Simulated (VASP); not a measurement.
**Al3B2As: single point with PBE**

Crystal: Al3B2As.

```
CELL_PARAMETERS angstrom
1.68045 -6.80374 0.00000
1.68045 6.80374 0.00000
0.00000 0.00000 3.81912
ATOMIC_POSITIONS crystal
Al 0.16174 0.83826 0.00000
Al 0.83826 0.16174 0.00000
Al 0.00000 0.00000 0.50000
B 0.00000 0.50000 0.50000
B 0.50000 0.00000 0.50000
As 0.50000 0.50000 0.00000
```

The cell was generated, and may not be a known phase.

```
Program             : VASP 6.6.1
Task                : single point
Functional          : PBE
Potentials or basis : VASP PAW PBE potentials, release 64 (Al, B, As)
Cutoff              : 520 eV
k mesh              : 12 × 12 × 10
Occupations         : gaussian, width 0.1 eV
Spin                : no spin polarisation
```

```yaml
Pressure: 0.1 GPa
Largest_force: 0.005 eV/Å
Band_gap_on_the_k_mesh: zero (bands 10 and 11 overlap by 2.99 eV)
```

Forces on the atoms (eV/Å):
```
Al   0.000 -0.005  0.000
Al   0.000  0.005  0.000
Al   0.000  0.000  0.000
B    0.000  0.000  0.000
B    0.000  0.000  0.000
As   0.000  0.000  0.000
```

Stress tensor (GPa, compression positive):
```
0.18 0.00 0.00
0.00 0.03 0.00
0.00 0.00 0.03
```

Levels at points of the mesh, in eV from the Fermi level:
| k point | band 6 | band 7 | band 8 | band 9 | band 10 | band 11 | band 12 | band 13 | band 14 | band 15 |
| --- | --- | --- | --- | --- | --- | --- | --- | --- | --- | --- |
| (0.00, 0.00, 0.00) | -3.25 | -2.50 | -1.85 | -1.56 | -1.44 | 0.67 | 1.21 | 2.17 | 3.03 | 3.15 |
| (0.50, 0.00, 0.00) | -4.06 | -1.76 | -1.44 | -1.20 | -1.20 | -0.71 | 1.09 | 1.17 | 1.30 | 2.29 |
| (0.50, 0.50, 0.00) | -4.39 | -3.62 | -1.64 | -1.05 | -1.03 | 1.10 | 1.23 | 3.17 | 3.39 | 3.72 |
| (0.00, 0.00, 0.50) | -5.56 | -4.17 | -0.70 | 0.97 | 1.33 | 1.81 | 1.97 | 2.60 | 2.81 | 3.46 |
| (0.50, 0.00, 0.50) | -5.58 | -5.46 | -4.31 | -2.84 | -1.92 | -1.50 | -0.94 | 2.00 | 2.55 | 2.64 |
| (0.50, 0.50, 0.50) | -4.48 | -3.51 | -2.18 | -1.48 | -0.76 | 2.29 | 2.59 | 2.89 | 4.24 | 4.57 |

Run time: 5.8 min on 1 thread of Intel(R) Xeon(R) 6975P-C (Granite Rapids) (shared host), peak memory 0.58 GiB.
